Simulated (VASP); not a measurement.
# PdPt in VASP: single point with PBEsol

Aim: the single point of PdPt with PBEsol.

All numbers are computed with VASP 6.6.1; they aren't measurements. Logs are shortened: lines on timing, memory, paths and dates and some standing lists are left out, and cuts for length are marked.

## (1) The cell of the first run

The cell holds a slab with vacuum, 4 atoms: a = 2.767 Å, b = 2.767 Å, c = 23.841 Å, α = 90.00°, β = 90.00°, γ = 120.00°.

## (2) Single point, PBEsol

File INCAR:

```
SYSTEM = PdPt
PREC = Accurate
ENCUT = 400
EDIFF = 1E-6
ISMEAR = -1
SIGMA = 0.05
LREAL = .False.
LASPH = .True.
NELM = 120
ALGO = Normal
ISIF = 2
LWAVE = .False.
LCHARG = .False.
LDIPOL = .True.
IDIPOL = 3
DIPOL = 0.5 0.5 0.500
GGA = PS
NBANDS = 28
GGA_COMPAT = .False.
NELMDL = -8
```

File KPOINTS:

```
regular mesh
0
Gamma
  7 7 1
  0 0 0
```

File POSCAR:

```
PdPt
1.0
    2.7668000000      0.0000000000      0.0000000000
   -1.3834000000      2.3961200000      0.0000000000
    0.0000000000      0.0000000000     23.8405550000
Pd Pt
2 2
Direct
    0.0000000000      0.0000000000      0.3565353239
    0.6666673622      0.3333347245      0.5478215587
    0.3333336811      0.6666673622      0.4521784413
    0.0000010434      0.0000020867      0.6434646761
```

Potentials or basis: VASP PAW PBE potentials, release 64 (Pd, Pt).

On the command line:

```bash
cat potpaw_PBE.64/Pd/POTCAR potpaw_PBE.64/Pt/POTCAR > POTCAR
mpirun -np 1 vasp_std > vasp.out
```

OUTCAR:

```text
SYSTEM = PdPt
   PREC = Accurate
   ENCUT = 400
   EDIFF = 1E-6
   ISMEAR = -1
   LREAL = .False.
   LASPH = .True.
   NELM = 120
   ISIF = 2
   GGA = PS
   NELMDL = -8

 ion  position               nearest neighbor table
   1  0.000  0.000  0.357-   3 2.78   3 2.78   3 2.78
   2  0.667  0.333  0.548-   4 2.78   3 2.78   3 2.78   4 2.78   4 2.78   3 2.78
   3  0.333  0.667  0.452-   2 2.78   1 2.78   1 2.78   2 2.78   1 2.78   2 2.78
   4  0.000  0.000  0.643-   2 2.78   2 2.78   2 2.78

  LATTYP: Found a hexagonal cell.
 ALAT       =     2.7668000000
 C/A-ratio  =     8.6166528119

  Lattice vectors:

 A1 = (   2.7668000000,   0.0000000000,   0.0000000000)
 A2 = (  -1.3834000000,   2.3961200000,   0.0000000000)
 A3 = (   0.0000000000,   0.0000000000,  23.8405550000)

Analysis of symmetry for initial positions (statically):
=====================================================================
 Subroutine PRICEL returns:
 Original cell was already a primitive cell.

 Routine SETGRP: Setting up the symmetry group for a
 hexagonal supercell.

 Subroutine GETGRP returns: Found  6 space group operations
 (whereof  6 operations were pure point group operations)
 out of a pool of 24 trial point group operations.

The static configuration has the point symmetry C_3v.

Analysis of symmetry for dynamics (positions and initial velocities):
=====================================================================
 Subroutine PRICEL returns:
 Original cell was already a primitive cell.

 Routine SETGRP: Setting up the symmetry group for a
 hexagonal supercell.

 Subroutine GETGRP returns: Found  6 space group operations
 (whereof  6 operations were pure point group operations)
 out of a pool of 24 trial point group operations.

The dynamic configuration has the point symmetry C_3v.

 Subroutine INISYM returns: Found  6 space group operations
 (whereof  6 operations are pure point group operations),
 and found     1 'primitive' translations

----------------------------------------------------------------------------------------

                                     Primitive cell

  volume of cell :     158.0530

  direct lattice vectors                    reciprocal lattice vectors
     2.766800000  0.000000000  0.000000000     0.361428365  0.208670684  0.000000000
    -1.383400000  2.396120000  0.000000000     0.000000000  0.417341369  0.000000000
     0.000000000  0.000000000 23.840555000     0.000000000  0.000000000  0.041945332

  length of vectors
     2.766800000  2.766800791 23.840555000     0.417341488  0.417341369  0.041945332

  position of ions in fractional coordinates (direct lattice)
     0.000000000  0.000000000  0.356535324
     0.666667362  0.333334724  0.547821559
     0.333333681  0.666667362  0.452178441
     0.000001043  0.000002087  0.643464676

  ion indices of the primitive-cell ions
   primitive index   ion index
                 1           1
                 2           2
                 3           3
                 4           4

----------------------------------------------------------------------------------------

 KPOINTS: regular mesh

Automatic generation of k-mesh.
 Grid dimensions read from file:
 generate k-points for:    7    7    1

 Generating k-lattice:

  Cartesian coordinates                     Fractional coordinates (reciprocal lattice)
     0.051632624  0.029810098  0.000000000     0.142857143  0.000000000  0.000000000
     0.000000000  0.059620196  0.000000000     0.000000000  0.142857143  0.000000000
     0.000000000  0.000000000  0.041945332     0.000000000  0.000000000  1.000000000

  Length of vectors
     0.059620213  0.059620196  0.041945332

  Shift w.r.t. Gamma in fractional coordinates (k-lattice)
     0.000000000  0.000000000  0.000000000

 Subroutine IBZKPT returns following result:
 ===========================================

 Found      8 irreducible k-points:

 Following reciprocal coordinates:
            Coordinates               Weight
  0.000000  0.000000  0.000000      1.000000
  0.142857 -0.000000  0.000000      6.000000
  0.285714 -0.000000  0.000000      6.000000
  0.428571 -0.000000  0.000000      6.000000
  0.142857  0.142857  0.000000      6.000000
  0.285714  0.142857  0.000000     12.000000
  0.428571  0.142857  0.000000      6.000000
  0.285714  0.285714  0.000000      6.000000
   k-points           NKPTS =      8   k-points in BZ     NKDIM =      8   number of bands    NBANDS=     28
   number of dos      NEDOS =    301   number of ions     NIONS =      4
   total plane-waves  NPLWV =  51840
   dimension x,y,z NGX =    18 NGY =   18 NGZ =  160
   dimension x,y,z NGXF=    36 NGYF=   36 NGZF=  320
   ions per type =               2   2
   NGX,Y,Z   is equivalent  to a cutoff of  10.82, 10.82, 11.16 a.u.
   NGXF,Y,Z  is equivalent  to a cutoff of  21.63, 21.63, 22.31 a.u.
 SYSTEM =  PdPt
   PREC   = accura    normal or accurate (medium, high low for compatibility)
   ISTART =      0    job   : 0-new  1-cont  2-samecut
   ICHARG =      2    charge: 1-file 2-atom 10-const
   ISPIN  =      1    spin polarized calculation?
   LNONCOLLINEAR =      F non collinear calculations
   LSORBIT =      F    spin-orbit coupling
   LASPH  =      T    aspherical Exc in radial PAW
   ENCUT  =  400.0 eV  29.40 Ry    5.42 a.u.   4.51  4.51 38.88*2*pi/ulx,y,z
   NELM   =    120;   NELMIN=  2; NELMDL= -8     # of ELM steps
   EDIFF  = 0.1E-05   stopping-criterion for ELM
   LREAL  =      F    real-space projection
   EDIFFG = 0.1E-04   stopping-criterion for IOM
   NSW    =      0    number of steps for IOM
   IBRION =     -1    ionic relax: 0-MD 1-quasi-New 2-CG
   NFREE  =      0    steps in history (QN), initial steepest desc. (CG)
   ISIF   =      2    stress and relaxation
   ISYM   =      2    0-nonsym 1-usesym 2-fastsym
   POTIM  = 0.5000    time-step for ionic-motion
   TEBEG  =    0.0;   TEEND  =   0.0 temperature during run
   PSTRESS=    0.0 pullay stress
   NELECT =      40.0000    total number of electrons
   NUPDOWN=      -1.0000    fix difference up-down
   EMIN   =  10.00;   EMAX   =-10.00  energy-range for DOS
   EFERMI =   0.00;   METHOD = LEGACY
   ISMEAR =    -1;   SIGMA  =   0.05  broadening in eV -4-tet -1-fermi 0-gaus
   EFERMI_NEDOS =   21; number of points for ismear=-14 and -15
   IALGO  =     38    algorithm
   IMIX   =      4    mixing-type and parameters
     AMIX     =   0.40;   BMIX     =  1.00
     AMIX_MAG =   1.60;   BMIX_MAG =  1.00
  volume/ion in A,a.u.               =      39.51       266.65
  Fermi-wavevector in a.u.,A,eV,Ry     =   1.035525  1.956859 14.589691  1.072312
  Thomas-Fermi vector in A             =   2.169872
   LORBIT       =      0    0 simple, 1 ext, 2 COOP (PROOUT), +10 PAW based schemes
   GGA     = PS    functional components
   LHFCALC =     F    Hartree Fock is set to
   AEXX    =    0.0000 exact exchange contribution
   IVDW    =     0    specifies the selected vdW correction
   LEPSILON=     F    determine dielectric tensor
   LRPA    =     F    only Hartree local field effects (RPA)
 non-spin polarized calculation
  energy-cutoff  :      400.00
  volume of cell :      158.05
 maximum number of plane-waves:      2913
 NGX is ok and might be reduce to    18

 dipolmoment           0.000000      0.000000     -0.046222 electrons x Angstroem

 number of electron      39.9999995 magnetization

 dipolmoment           0.000000      0.000000      0.016697 electrons x Angstroem

 Free energy of the ion-electron system (eV)
  ---------------------------------------------------
  ext. energy  EPLUGINS =         0.00000000
  ---------------------------------------------------
  free energy    TOTEN  =       -24.55432327 eV

  energy without entropy =      -24.48057662  energy(sigma->0) =      -24.51744995

 E-fermi :   0.3786     XC(G=0):  -5.8678

 val. band max:        0.3645586939   @ k =   0.1429  -0.0000   0.0000
 cond. band min:       0.3901768227   @ k =   0.2857  -0.0000   0.0000
 fundamental gap:      0.0256181288
 Fermi energy:         0.3785589662

 k-point     1 :       0.0000    0.0000    0.0000
  band No.  band energies     occupation
      1      -8.1918      2.00000
      2      -7.2374      2.00000
      3      -5.4776      2.00000
      4      -5.0118      2.00000
      5      -3.0778      2.00000
      6      -3.0778      2.00000
[... 20 lines left out ...]
     27       6.0706      0.00000
     28       6.8541      0.00000

 k-point     2 :       0.1429   -0.0000    0.0000
  band No.  band energies     occupation
      1      -7.4924      2.00000
      2      -6.5321      2.00000
      3      -4.9801      2.00000
      4      -4.5297      2.00000
      5      -3.5343      2.00000
      6      -3.2237      2.00000
[... 20 lines left out ...]
     27       6.5657      0.00000
     28       7.4089      0.00000

 k-point     3 :       0.2857   -0.0000    0.0000
  band No.  band energies     occupation
      1      -6.1156      2.00000
      2      -5.4077      2.00000
      3      -4.6363      2.00000
      4      -4.4887      2.00000
      5      -3.9518      2.00000
      6      -3.5443      2.00000
[... 20 lines left out ...]
     27       8.0824      0.00000
     28       9.0218      0.00000

 k-point     4 :       0.4286   -0.0000    0.0000
  band No.  band energies     occupation
      1      -5.9752      2.00000
      2      -5.3694      2.00000
      3      -5.1808      2.00000
      4      -4.7778      2.00000
      5      -4.2505      2.00000
      6      -3.9433      2.00000
[... 20 lines left out ...]
     27       8.2309      0.00000
     28       9.4823      0.00000

 k-point     5 :       0.1429    0.1429    0.0000
  band No.  band energies     occupation
      1      -6.3045      2.00000
      2      -5.4159      2.00000
      3      -4.2845      2.00000
      4      -4.1486      2.00000
      5      -4.0374      2.00000
      6      -3.7551      2.00000
[... 20 lines left out ...]
     27       7.5699      0.00000
     28       8.5196      0.00000

 k-point     6 :       0.2857    0.1429    0.0000
  band No.  band energies     occupation
      1      -5.3392      2.00000
      2      -4.8585      2.00000
      3      -4.6298      2.00000
      4      -4.4557      2.00000
      5      -4.0112      2.00000
      6      -3.5585      2.00000
[... 20 lines left out ...]
     27       9.1247      0.00000
     28       9.6613      0.00000

 k-point     7 :       0.4286    0.1429    0.0000
  band No.  band energies     occupation
      1      -5.4644      2.00000
      2      -5.0436      2.00000
      3      -4.8416      2.00000
      4      -4.5316      2.00000
      5      -4.0720      2.00000
      6      -3.7271      2.00000
[... 20 lines left out ...]
     27       8.0143      0.00000
     28       9.5707      0.00000

 k-point     8 :       0.2857    0.2857    0.0000
  band No.  band energies     occupation
      1      -4.6053      2.00000
      2      -4.4207      2.00000
      3      -4.2653      2.00000
      4      -3.9104      2.00000
      5      -3.8210      2.00000
      6      -3.6634      2.00000
[... 20 lines left out ...]
     27       8.6671      0.00000
     28       9.1053      0.00000

------------------------ aborting loop because EDIFF is reached ----------------------------------------

 vacuum level on the upper side and lower side of the slab       (xc-potential included)         0.002        -0.432

  FORCE on cell =-STRESS in cart. coord.  units (eV):
  Direction    XX          YY          ZZ          XY          YZ          ZX
  --------------------------------------------------------------------------------------
  -------------------------------------------------------------------------------------
  Total       -5.4931245     -5.4931287     -1.5821918      0.0000000      0.0000000      0.0000000
  in kB      -55.6836038    -55.6836462    -16.0386212      0.0000000      0.0000000      0.0000000
  external PRESSURE =     -42.4686237 kB  Pullay stress =       0.0000000 kB

 VOLUME and BASIS-vectors are now :
 -----------------------------------------------------------------------------
  energy-cutoff  :      400.00
  volume of cell :      158.05
      direct lattice vectors                 reciprocal lattice vectors
     2.766800000  0.000000000  0.000000000     0.361428365  0.208670684  0.000000000
    -1.383400000  2.396120000  0.000000000     0.000000000  0.417341369  0.000000000
     0.000000000  0.000000000 23.840555000     0.000000000  0.000000000  0.041945332

 POSITION                                       TOTAL-FORCE (eV/Angst)
 -----------------------------------------------------------------------------------
      0.00000      0.00000      8.50000        -0.000000     -0.000000      0.213645
      1.38340      0.79871     13.06037         0.000000     -0.000000     -0.130079
      0.00000      1.59741     10.78018         0.000000     -0.000000      0.065732
      0.00000      0.00000     15.34056        -0.000000      0.000000     -0.149298
 -----------------------------------------------------------------------------------
    total drift:                                0.000000     -0.002085      0.000940

  FREE ENERGIE OF THE ION-ELECTRON SYSTEM (eV)
  ---------------------------------------------------
  free  energy   TOTEN  =       -24.5543232739 eV

  energy  without entropy=      -24.4805766189  energy(sigma->0) =      -24.51744995

 vacuum level on the upper side and lower side of the slab         6.073         5.633
```

It took 61 s on 1 thread of Intel Xeon Platinum 8488C (Sapphire Rapids), shared host; peak memory 0.22 GiB.

What came out:

```yaml
Free_energy: -24.5543 eV
Largest_force: 0.214 eV/Å
Band_gap_on_the_k_mesh: zero (bands 20 and 21 overlap by 0.91 eV)
```

Forces on the atoms (eV/Å):
```
Pd   0.000  0.000  0.214
Pd   0.000  0.000 -0.130
Pt   0.000  0.000  0.066
Pt   0.000  0.000 -0.149
```

Levels at points of the mesh, in eV from the Fermi level:
```csv
k point,band 17,band 18,band 19,band 20,band 21,band 22,band 23,band 24
"(0.00, 0.00, 0.00)",-1.33,-1.05,-1.05,-0.43,-0.43,-0.03,-0.03,0.02
```

Caveat: the k points lie up to 0.37 Å⁻¹ apart, too coarse for converged energies and pressures of a metal; the PAW data sets were made with another functional, which shifts forces and pressure a little; spin-orbit coupling is left out, which moves the levels of the heavy elements.

The gap in the log of VASP goes by the Fermi energy; the results here count the filled bands.